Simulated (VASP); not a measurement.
# Sb (P6_3/mmc) in VASP: notebook

Sb is run at these levels: PBEsol; tasks: single point.

Program: VASP 6.6.1. These are calculated values, not measurements. Logs are shortened: lines on timing, memory, paths and dates and some standing lists are left out, and cuts for length are marked.

### Step 1. The cell of the first run

Symmetry: P6_3/mmc, No. 194, hexagonal system. The conventional cell has a = 3.369 Å, b = 3.369 Å, c = 5.170 Å, α = 90.00°, β = 90.00°, γ = 120.00°. Within 4.3 Å of Sb (site symmetry -6m2) lie 12 Sb at 3.24 to 3.37 Å.

This isn't the form of Sb at room conditions, which is rhombohedral.

### Step 2. Single point, PBEsol (zz strain of -3 %)

INCAR

```
  PREC = Accurate
  ENCUT = 500
  EDIFF = 1E-6
  ISMEAR = -1
  SIGMA = 0.05
  LREAL = False
  LASPH = True
  NELM = 120
  ALGO = Normal
  ISIF = 2
  LWAVE = False
  LCHARG = True
  GGA = PS
  LELF = True
  LVHAR = True
  NBANDS = 12
  GGA_COMPAT = False
```

KPOINTS

```
regular mesh
0
Gamma
  12 12 7
```

POSCAR

```
Sb
1.0
    3.3690001795      0.0000000000      0.0000000000
   -1.6845000898      2.9176397408      0.0000000000
    0.0000000000      0.0000000000      5.1701000000
Sb
2
Direct
    0.3333333333      0.6666666667      0.2500000000
    0.6666666667      0.3333333333      0.7500000000
```

Potentials or basis: VASP PAW PBE potentials, release 64 (Sb).

The run is started by

```sh
> cat potpaw_PBE.64/Sb/POTCAR > POTCAR
> mpirun -np 1 vasp_std > vasp.out
```

OUTCAR:

```text
PREC = Accurate
   ENCUT = 500
   EDIFF = 1E-6
   ISMEAR = -1
   LREAL = False
   LASPH = True
   NELM = 120
   ISIF = 2
   GGA = PS

 ion  position               nearest neighbor table
   1  0.333  0.667  0.250-   2 3.24   2 3.24   2 3.24   2 3.24   2 3.24   2 3.24
   2  0.667  0.333  0.750-   1 3.24   1 3.24   1 3.24   1 3.24   1 3.24   1 3.24

  LATTYP: Found a hexagonal cell.
 ALAT       =     3.3690001795
 C/A-ratio  =     1.5346095947

  Lattice vectors:

 A1 = (   3.3690001795,   0.0000000000,   0.0000000000)
 A2 = (  -1.6845000898,   2.9176397408,   0.0000000000)
 A3 = (   0.0000000000,   0.0000000000,   5.1701000000)

Analysis of symmetry for initial positions (statically):
=====================================================================
 Subroutine PRICEL returns:
 Original cell was already a primitive cell.

 Routine SETGRP: Setting up the symmetry group for a
 hexagonal supercell.

 Subroutine GETGRP returns: Found 24 space group operations
 (whereof 12 operations were pure point group operations)
 out of a pool of 24 trial point group operations.

The static configuration has the point symmetry D_3d.
 The point group associated with its full space group is D_6h.

Analysis of symmetry for dynamics (positions and initial velocities):
=====================================================================
 Subroutine PRICEL returns:
 Original cell was already a primitive cell.

 Routine SETGRP: Setting up the symmetry group for a
 hexagonal supercell.

 Subroutine GETGRP returns: Found 24 space group operations
 (whereof 12 operations were pure point group operations)
 out of a pool of 24 trial point group operations.

The dynamic configuration has the point symmetry D_3d.
 The point group associated with its full space group is D_6h.

 Subroutine INISYM returns: Found 24 space group operations
 (whereof 12 operations are pure point group operations),
 and found     1 'primitive' translations

----------------------------------------------------------------------------------------

                                     Primitive cell

  volume of cell :      50.8196

  direct lattice vectors                    reciprocal lattice vectors
     3.369000179  0.000000000  0.000000000     0.296823968  0.171371398  0.000000000
    -1.684500090  2.917639741  0.000000000     0.000000000  0.342742795  0.000000000
     0.000000000  0.000000000  5.170100000     0.000000000  0.000000000  0.193419856

  length of vectors
     3.369000179  3.369000180  5.170100000     0.342742795  0.342742795  0.193419856

  position of ions in fractional coordinates (direct lattice)
     0.333333333  0.666666667  0.250000000
     0.666666667  0.333333333  0.750000000

  ion indices of the primitive-cell ions
   primitive index   ion index
                 1           1
                 2           2

----------------------------------------------------------------------------------------

 KPOINTS: regular mesh

Automatic generation of k-mesh.
 Grid dimensions read from file:
 generate k-points for:   12   12    7

 Generating k-lattice:

  Cartesian coordinates                     Fractional coordinates (reciprocal lattice)
     0.024735331  0.014280950  0.000000000     0.083333333  0.000000000  0.000000000
     0.000000000  0.028561900  0.000000000     0.000000000  0.083333333  0.000000000
     0.000000000  0.000000000  0.027631408     0.000000000  0.000000000  0.142857143

  Length of vectors
     0.028561900  0.028561900  0.027631408

  Shift w.r.t. Gamma in fractional coordinates (k-lattice)
     0.000000000  0.000000000  0.000000000

 Subroutine IBZKPT returns following result:
 ===========================================

 Found     76 irreducible k-points:

 Following reciprocal coordinates:
            Coordinates               Weight
  0.000000  0.000000  0.000000      1.000000
  0.083333 -0.000000  0.000000      6.000000
  0.166667 -0.000000  0.000000      6.000000
  0.250000  0.000000  0.000000      6.000000
  0.333333  0.000000  0.000000      6.000000
  0.416667 -0.000000  0.000000      6.000000
[... 16 lines left out ...]
  0.250000  0.000000  0.142857     12.000000
  0.333333  0.000000  0.142857     12.000000
 [... further k-points ...]
   k-points           NKPTS =     76   k-points in BZ     NKDIM =     76   number of bands    NBANDS=     12
   number of dos      NEDOS =    301   number of ions     NIONS =      2
   total plane-waves  NPLWV =  31360
   dimension x,y,z NGX =    28 NGY =   28 NGZ =   40
   dimension x,y,z NGXF=    56 NGYF=   56 NGZF=   80
   ions per type =               2
   NGX,Y,Z   is equivalent  to a cutoff of  13.82, 13.82, 12.86 a.u.
   NGXF,Y,Z  is equivalent  to a cutoff of  27.63, 27.63, 25.72 a.u.
 SYSTEM =  unknown system
   PREC   = accura    normal or accurate (medium, high low for compatibility)
   ISTART =      0    job   : 0-new  1-cont  2-samecut
   ICHARG =      2    charge: 1-file 2-atom 10-const
   ISPIN  =      1    spin polarized calculation?
   LNONCOLLINEAR =      F non collinear calculations
   LSORBIT =      F    spin-orbit coupling
   LASPH  =      T    aspherical Exc in radial PAW
   ENCUT  =  500.0 eV  36.75 Ry    6.06 a.u.   6.14  6.14  9.43*2*pi/ulx,y,z
   NELM   =    120;   NELMIN=  2; NELMDL= -5     # of ELM steps
   EDIFF  = 0.1E-05   stopping-criterion for ELM
   LREAL  =      F    real-space projection
   EDIFFG = 0.1E-04   stopping-criterion for IOM
   NSW    =      0    number of steps for IOM
   IBRION =     -1    ionic relax: 0-MD 1-quasi-New 2-CG
   NFREE  =      0    steps in history (QN), initial steepest desc. (CG)
   ISIF   =      2    stress and relaxation
   ISYM   =      2    0-nonsym 1-usesym 2-fastsym
   POTIM  = 0.5000    time-step for ionic-motion
   TEBEG  =    0.0;   TEEND  =   0.0 temperature during run
   PSTRESS=    0.0 pullay stress
   NELECT =      10.0000    total number of electrons
   NUPDOWN=      -1.0000    fix difference up-down
   EMIN   =  10.00;   EMAX   =-10.00  energy-range for DOS
   EFERMI =   0.00;   METHOD = LEGACY
   ISMEAR =    -1;   SIGMA  =   0.05  broadening in eV -4-tet -1-fermi 0-gaus
   EFERMI_NEDOS =   21; number of points for ismear=-14 and -15
   IALGO  =     38    algorithm
   IMIX   =      4    mixing-type and parameters
     AMIX     =   0.40;   BMIX     =  1.00
     AMIX_MAG =   1.60;   BMIX_MAG =  1.00
  volume/ion in A,a.u.               =      25.41       171.47
  Fermi-wavevector in a.u.,A,eV,Ry     =   0.952206  1.799409 12.336354  0.906696
  Thomas-Fermi vector in A             =   2.080747
   LORBIT       =      0    0 simple, 1 ext, 2 COOP (PROOUT), +10 PAW based schemes
   GGA     = PS    functional components
   LHFCALC =     F    Hartree Fock is set to
   AEXX    =    0.0000 exact exchange contribution
   IVDW    =     0    specifies the selected vdW correction
   LEPSILON=     F    determine dielectric tensor
   LRPA    =     F    only Hartree local field effects (RPA)
 non-spin polarized calculation
  energy-cutoff  :      500.00
  volume of cell :       50.82
 maximum number of plane-waves:      1320
 NGX is ok and might be reduce to    28

 number of electron      10.0000000 magnetization

 number of electron       9.9999999 magnetization

 Free energy of the ion-electron system (eV)
  ---------------------------------------------------
  ext. energy  EPLUGINS =         0.00000000
  ---------------------------------------------------
  free energy    TOTEN  =        -8.67511179 eV

  energy without entropy =       -8.66526356  energy(sigma->0) =       -8.67018768

 E-fermi :   9.1195     XC(G=0): -10.5822

 val. band max:        9.0740404780   @ k =   0.2500   0.0000   0.2857
 cond. band min:       9.1506225852   @ k =   0.5000   0.0000   0.1429
 fundamental gap:      0.0765821072
 Fermi energy:         9.1194572564

 k-point     1 :       0.0000    0.0000    0.0000
  band No.  band energies     occupation
      1      -4.2685      2.00000
      2       0.4754      2.00000
      3       3.0753      2.00000
      4      12.2653      0.00000
      5      12.2653      0.00000
      6      14.2503      0.00000
      7      14.2503      0.00000
      8      15.8759      0.00000
      9      16.3131      0.00000
     10      17.8147      0.00000
     11      19.0933      0.00000
     12      19.0933      0.00000

 k-point     2 :       0.0833   -0.0000    0.0000
  band No.  band energies     occupation
      1      -4.1457      2.00000
      2       0.5781      2.00000
      3       3.2043      2.00000
      4      11.0517      0.00000
      5      11.7995      0.00000
      6      13.6535      0.00000
      7      14.4553      0.00000
      8      15.5253      0.00000
      9      16.8759      0.00000
     10      17.6138      0.00000
     11      19.0399      0.00000
     12      19.6711      0.00000

 k-point     3 :       0.1667   -0.0000    0.0000
  band No.  band energies     occupation
      1      -3.7786      2.00000
      2       0.8753      2.00000
      3       3.5882      2.00000
      4       8.9355      1.95073
      5      10.9529      0.00000
      6      12.2802      0.00000
      7      14.4471      0.00000
      8      14.4543      0.00000
      9      15.6902      0.00000
     10      18.6590      0.00000
     11      18.7849      0.00000
     12      19.5502      0.00000
[... 286 lines left out ...]
 k-point    23 :       0.2500    0.0000    0.1429
  band No.  band energies     occupation
      1      -3.0564      2.00000
      2       0.7013      2.00000
      3       4.9482      2.00000
      4       7.0864      2.00000
      5      10.0699      0.00000
      6      10.2772      0.00000
      7      13.0592      0.00000
      8      13.6712      0.00000
      9      14.8118      0.00000
     10      17.1391      0.00000
     11      18.4554      0.00000
     12      19.4027      0.00000

 k-point    24 :       0.3333    0.0000    0.1429
  band No.  band energies     occupation
      1      -2.2309      2.00000
      2       1.2532      2.00000
      3       4.7143      2.00000
      4       6.3588      2.00000
      5       8.2412      2.00000
      6       9.6642      0.00004
      7      11.7960      0.00000
      8      13.1857      0.00000
      9      13.9556      0.00000
     10      16.4695      0.00000
     11      18.7072      0.00000
     12      19.0306      0.00000

 [... further k-points ...]

------------------------ aborting loop because EDIFF is reached ----------------------------------------

  FORCE on cell =-STRESS in cart. coord.  units (eV):
  Direction    XX          YY          ZZ          XY          YZ          ZX
  --------------------------------------------------------------------------------------
  -------------------------------------------------------------------------------------
  Total        0.5963799      0.5963799      0.8361249     -0.0000000      0.0000000      0.0000000
  in kB       18.8019101     18.8019101     26.3602861     -0.0000000      0.0000000      0.0000000
  external PRESSURE =      21.3213688 kB  Pullay stress =       0.0000000 kB

 VOLUME and BASIS-vectors are now :
 -----------------------------------------------------------------------------
  energy-cutoff  :      500.00
  volume of cell :       50.82
      direct lattice vectors                 reciprocal lattice vectors
     3.369000179  0.000000000  0.000000000     0.296823968  0.171371398  0.000000000
    -1.684500090  2.917639741  0.000000000     0.000000000  0.342742795  0.000000000
     0.000000000  0.000000000  5.170100000     0.000000000  0.000000000  0.193419856

 POSITION                                       TOTAL-FORCE (eV/Angst)
 -----------------------------------------------------------------------------------
     -0.00000      1.94509      1.29252         0.000000     -0.000000      0.000000
      1.68450      0.97255      3.87757        -0.000000      0.000000      0.000000
 -----------------------------------------------------------------------------------
    total drift:                               -0.000000      0.000000      0.000000

  FREE ENERGIE OF THE ION-ELECTRON SYSTEM (eV)
  ---------------------------------------------------
  free  energy   TOTEN  =        -8.6751117926 eV

  energy  without entropy=       -8.6652635615  energy(sigma->0) =       -8.67018768
```

Wall time 32 s (1 thread of Intel Xeon 8481C, shared host); peak memory 0.2 GiB.

What came out:

* Free energy: -8.6751 eV
* Pressure: 2.1 GPa
* Band gap on the k mesh: zero (bands 5 and 6 overlap by 6.91 eV)

Levels at points of the mesh, in eV from the Fermi level:
| k point | band 2 | band 3 | band 4 | band 5 | band 6 | band 7 | band 8 | band 9 |
| --- | --- | --- | --- | --- | --- | --- | --- | --- |
| (0.00, 0.00, 0.00) | -8.64 | -6.04 | 3.15 | 3.15 | 5.13 | 5.13 | 6.76 | 7.19 |
| (0.50, 0.00, 0.00) | -8.32 | -4.07 | -2.67 | -2.48 | -0.20 | -0.10 | 4.02 | 4.06 |

Caveat: the cell differs from its parent crystal (zz strain of -3 %); the PAW data sets were made with another functional, which shifts forces and pressure a little; spin-orbit coupling is left out, which moves the levels of the heavy elements.

### Step 3. Single point, PBEsol (zz strain of +1 %)

INCAR

```
SYSTEM = Sb
ALGO = Normal
EDIFF = 1E-6
ENCUT = 500
GGA = PS
GGA_COMPAT = .False.
ISIF = 2
ISMEAR = -1
LASPH = .True.
LCHARG = .True.
LELF = .True.
LREAL = .False.
LVHAR = .True.
LWAVE = .False.
NBANDS = 12
NELM = 120
PREC = Accurate
SIGMA = 0.05
```

KPOINTS

```
k-points
0
Gamma
  12 12 7
  0 0 0
```

POSCAR, as its differences from that of step 2:

```diff
@@ -4,3 +4,3 @@
    -1.6845000898      2.9176397408      0.0000000000
-    0.0000000000      0.0000000000      5.1701000000
+    0.0000000000      0.0000000000      5.3833000000
 Sb
```

Potentials or basis: VASP PAW PBE potentials, release 64 (Sb).

The run is started by

```sh
> cat potpaw_PBE.64/Sb/POTCAR > POTCAR
> mpirun -np 1 vasp_std > vasp.out
```

It used 31 s of CPU time on 1 thread of Intel Xeon 8481C (shared host).

It converged, with:

```
Free energy            : -8.6769 eV
Pressure               : -0.8 GPa
Band gap on the k mesh : zero (bands 5 and 6 overlap by 7.00 eV)
```

Stress tensor (GPa, compression positive):
```
-0.44  0.00  0.00
 0.00 -0.44  0.00
 0.00  0.00 -1.62
```

Levels at points of the mesh, in eV from the Fermi level:
```
           k point  band 2  band 3  band 4  band 5  band 6  band 7  band 8  band 9
(0.00, 0.00, 0.00)   -9.03   -5.93    3.38    3.38    5.12    5.12    5.82    7.48
(0.50, 0.00, 0.00)   -8.18   -4.29   -2.97   -2.38   -0.20    0.18    3.72    4.27
```

Caveat: the cell differs from its parent crystal (zz strain of +1 %); the PAW data sets were made with another functional, which shifts forces and pressure a little; spin-orbit coupling is left out, which moves the levels of the heavy elements.

The gap in the log of VASP goes by the Fermi energy; the results here count the filled bands.